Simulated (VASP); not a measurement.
Wanted: the native input for a VASP 6.6.1 run.

| Property | Result |
| --- | --- |
| Task | single point |
| Functional | r2SCAN |
| Potentials or basis | VASP PAW PBE potentials, release 64 (Co, Al) |
| Cutoff | 520 eV |
| k mesh | 15 × 15 × 15 |
| Occupations | fermi-dirac, width 0.08 eV |
| Spin | no spin polarisation |
| Dipole correction | no |
| Further INCAR settings | ALGO = Normal; EDIFF = 1e-06; NBANDS = 13 |

The system is AlCo (rocksalt type).

```
Co Al
1.0
     0.00000    2.36819    2.36819
     2.36819    0.00000    2.36819
     2.36819    2.36819    0.00000
Co Al
1 1
Cartesian
  0.0000 0.0000 0.0000
  2.3682 2.3682 2.3682
```

These files were run (other wordings do the same):

POSCAR

```
AlCo
1.0
    0.0000000000      2.3681885747      2.3681885747
    2.3681885747      0.0000000000      2.3681885747
    2.3681885747      2.3681885747      0.0000000000
Co Al
1 1
Direct
    0.0000000000      0.0000000000      0.0000000000
    0.5000000000      0.5000000000      0.5000000000
```

INCAR.step1

```
ALGO = Normal
EDIFF = 1E-4
ENCUT = 520
GGA = PE
ISMEAR = -1
LASPH = True
LCHARG = False
LREAL = False
LWAVE = True
NBANDS = 13
NELM = 60
PREC = Accurate
SIGMA = 0.08
```

INCAR.step2

```
ALGO = Normal
EDIFF = 1E-6
ENCUT = 520
ISIF = 2
ISMEAR = -1
ISTART = 1
LASPH = True
LCHARG = True
LELF = True
LMIXTAU = True
LREAL = False
LVHAR = True
LWAVE = False
METAGGA = R2SCAN
NBANDS = 13
NELM = 60
PREC = Accurate
SIGMA = 0.08
```

KPOINTS

```
k-points
0
Gamma
  15 15 15
```

Potentials or basis: VASP PAW PBE potentials, release 64 (Co, Al).

Run with:

```bash
$ cat potpaw_PBE.64/Co/POTCAR potpaw_PBE.64/Al/POTCAR > POTCAR
$ cp INCAR.step1 INCAR
$ mpirun -np 1 vasp_std > vasp.out
$ cp INCAR.step2 INCAR
$ mpirun -np 1 vasp_std > vasp.out
```

Results of the run:

| Property | Result |
| --- | --- |
| Pressure | -0.2 GPa |
| Band gap on the k mesh | zero (bands 6 and 7 overlap by 0.08 eV) |

Caveat: the PAW data sets were made with another functional, which shifts forces and pressure a little; the run has no spin polarisation.

It took 4.2 min on 1 thread of Intel Xeon 8259CL (shared host), peak memory 0.2 GiB.
